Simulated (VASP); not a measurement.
Write the native input for VASP 6.6.1 that does the following.

```
Task                   : relaxation of cell and atoms
Functional             : PBE
Potentials or basis    : VASP PAW PBE potentials, release 64 (Hf_pv, C)
Cutoff                 : 600 eV
k mesh                 : 15 × 15 × 15
Occupations            : fermi-dirac, width 0.08 eV
Spin                   : no spin polarisation
Target pressure        : 190 GPa
Dipole correction      : no
Further INCAR settings : ALGO = Normal; EDIFF = 1e-07; IBRION = 2; EDIFFG = -0.005; NSW = 32; ISIF = 3
```

The structure of HfC (CsCl type) lies in POSCAR:

```
HfC
1.0
    2.5294344504      0.0000000000      0.0000000000
    0.0000000000      2.5294344504      0.0000000000
    0.0000000000      0.0000000000      2.5294344504
Hf C
1 1
Direct
    0.0000000000      0.0000000000      0.0000000000
    0.5000000000      0.5000000000      0.5000000000
```

The input as run:

INCAR

```
PREC = Accurate
ENCUT = 600
EDIFF = 1E-7
ISMEAR = -1
SIGMA = 0.08
LREAL = F
LASPH = T
NELM = 120
ALGO = Normal
ISIF = 3
LWAVE = F
LCHARG = F
GGA = PE
IBRION = 2
NSW = 32
EDIFFG = -0.005
PSTRESS = 1900.0
GGA_COMPAT = F
NELMIN = 4
```

KPOINTS

```
regular mesh
0
Gamma
  15 15 15
```

Potentials or basis: VASP PAW PBE potentials, release 64 (Hf_pv, C).

The run is started by

```bash
$ cat potpaw_PBE.64/Hf_pv/POTCAR potpaw_PBE.64/C/POTCAR > POTCAR
$ mpirun -np 1 vasp_std > vasp.out
```

Results of the run:

| Property | Result |
| --- | --- |
| Relaxed volume | 8.07 Å³/atom |
| Relaxed cell | a = 2.527 Å, b = 2.527 Å, c = 2.527 Å, α = 90.00°, β = 90.00°, γ = 90.00° |
| Space group after relaxing (to 0.1 Å) | Pm-3m (No. 221) |
| Energy change on relaxing (the run minimises the enthalpy) | +27.3 meV/atom |
| Ionic steps | 3 |
| Pressure after relaxing | 190.0 GPa |
| Band gap on the k mesh | zero (bands 7 and 8 overlap by 3.62 eV) |

Caveat: the cell is relaxed towards a set pressure, so the run minimises the enthalpy, not the energy; spin-orbit coupling is left out, which moves the levels of the heavy elements.

It took 49 s on 1 thread of Intel Xeon 8481C, with other jobs on the host, peak memory 0.15 GiB.
